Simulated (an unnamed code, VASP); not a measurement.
## One calculation of SnO, two programs

```
CELL_PARAMETERS angstrom
4.80200 0.00000 0.00000
0.00000 4.80200 0.00000
0.00000 0.00000 30.00000
ATOMIC_POSITIONS crystal
Sn 0.00000 0.00000 0.50000
Sn 0.50000 0.50000 0.50000
O 0.00000 0.50000 0.51160
O 0.50000 0.00000 0.48840
```

Alike in both runs: task single point; functional PBE; dispersion D3(BJ); k mesh 8 × 8 × 1; occupations gaussian, width 0.01 eV; no spin polarisation.

|  | VASP | unnamed code |
| --- | --- | --- |
| version | VASP 6.6.1 | unnamed code |
| potentials or method | VASP PAW PBE potentials, release 64 (Sn_d, O) | scalar-relativistic, plane waves, PAW |
| plane-wave cutoff (eV) | 520 | 420 |
| valence electrons in the cell | 40 | 40 |

```csv
,VASP,unnamed code,unnamed code less VASP
gap on the k mesh at the Fermi level (eV),0.18,0.19,+0.006
least direct gap on the mesh (eV),0.41,0.41,+0.007
rms of the force components (eV/Å),0.041,0.044,+0.0033
```

Atom by atom the forces differ by 0.003 eV/Å (rms over components). The unnamed code's warnings: xc potential rough in thin density.

Time and hardware:

|  | VASP | unnamed code |
| --- | --- | --- |
| wall time | not given | 25 s |
| run on | 1 core | 1 thread |
| processor | virtual AMD Turin | Arm Neoverse V2 |
| launch command | `mpirun -np 1 vasp_std > vasp.out` | `dft run input.yaml --threads 1 --pin off --max-ram 3072MiB --backend cpu --events-out ev --progress --plain --runs-dir out` |

Each time is that of a single run on a host shared with other jobs, which can slow it. A time includes anything else that the run computed. The unnamed code was a development build.
